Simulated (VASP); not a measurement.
Input of a VASP 6.6.1 run:

File INCAR:

```
SYSTEM = Zr12HC12
PREC = Accurate
ENCUT = 520
EDIFF = 1E-6
ISMEAR = 0
SIGMA = 0.1
LREAL = Auto
LASPH = .TRUE.
NELM = 80
ALGO = Normal
ISIF = 2
LWAVE = .FALSE.
LCHARG = .TRUE.
LDIPOL = .TRUE.
IDIPOL = 3
DIPOL = 0.5 0.5 0.320
GGA = PE
LELF = .TRUE.
LVHAR = .TRUE.
LVACPOTAV = .TRUE.
NBANDS = 114
```

KPOINTS

```
regular mesh
0
G
  4 4 1
  0 0 0
```

Contents of POSCAR:

```
Zr12HC12
1.0
    6.6589726739      0.0000000000      0.0000000000
    0.0000000000      6.6589726739      0.0000000000
    0.0000000000      0.0000000000     20.1141117803
Zr C H
12 12 1
Direct
    0.0000000000      0.0000000000      0.1988653560
    0.0000000000      0.5000000000      0.1988653560
    0.5000000000      0.0000000000      0.1988653560
    0.5000000000      0.5000000000      0.1988653560
    0.2500000000      0.2500000000      0.3124377509
    0.2500000000      0.7500000000      0.3124377509
    0.7500000000      0.2500000000      0.3124377509
    0.7500000000      0.7500000000      0.3124377509
    0.0000000000      0.0000000000      0.4247693893
    0.0000000000      0.5000000000      0.4247693893
    0.5000000000      0.0000000000      0.4247693893
    0.5000000000      0.5000000000      0.4247693893
    0.2500000000      0.2500000000      0.1988653560
    0.2500000000      0.7500000000      0.1988653560
    0.7500000000      0.2500000000      0.1988653560
    0.7500000000      0.7500000000      0.1988653560
    0.0000000000      0.0000000000      0.3121361490
    0.0000000000      0.5000000000      0.3121361490
    0.5000000000      0.0000000000      0.3121361490
    0.5000000000      0.5000000000      0.3121361490
    0.2500000000      0.2500000000      0.4282621015
    0.2500000000      0.7500000000      0.4282621015
    0.7500000000      0.2500000000      0.4282621015
    0.7500000000      0.7500000000      0.4282621015
    0.3750000000      0.3750000000      0.4967566365
```

Potentials or basis: VASP PAW PBE potentials, release 64 (Zr_sv, C, H).

Run with:

```sh
$ cat potpaw_PBE.64/Zr_sv/POTCAR potpaw_PBE.64/C/POTCAR potpaw_PBE.64/H/POTCAR > POTCAR
$ mpirun -np 1 vasp_std > vasp.out
```

Problem. Estimate the band gap on the k mesh.

Solution. Zero (an odd number of electrons rules out a gap without spin polarisation).

Problem. What does it give for the largest force?

Solution. 1.614 eV/Å.

Forces on the atoms (eV/Å):
```
Zr   0.020  0.020  0.685
Zr  -0.008 -0.049  0.528
Zr  -0.049 -0.008  0.528
Zr  -0.022 -0.022  0.688
Zr   0.195  0.195 -0.161
Zr  -0.058  0.025  0.006
Zr   0.025 -0.058  0.006
Zr   0.116  0.116  0.041
Zr  -0.099 -0.099 -0.028
Zr  -0.230  0.205  0.094
Zr   0.205 -0.230  0.094
Zr   1.100  1.100 -0.378
C    0.028  0.028 -0.570
C    0.039  0.028 -0.603
C    0.028  0.039 -0.603
C    0.020  0.020 -0.564
C   -0.058 -0.058 -0.038
C    0.006  0.000  0.078
C    0.000  0.006  0.078
C   -0.220 -0.220 -0.323
C   -0.165 -0.165  0.805
C   -0.001  0.223 -0.160
C    0.223 -0.001 -0.160
C    0.044  0.044 -0.058
H   -1.141 -1.141  0.014
```

Caveat: an odd number of electrons without spin polarisation forces a metal; a magnetic or distorted state may lie lower.

Cost: the PBE single point behind this (25 atoms in its input) needed 71 min on one MPI rank of Intel Xeon 8259CL. The host was shared with other jobs, which can slow a run.
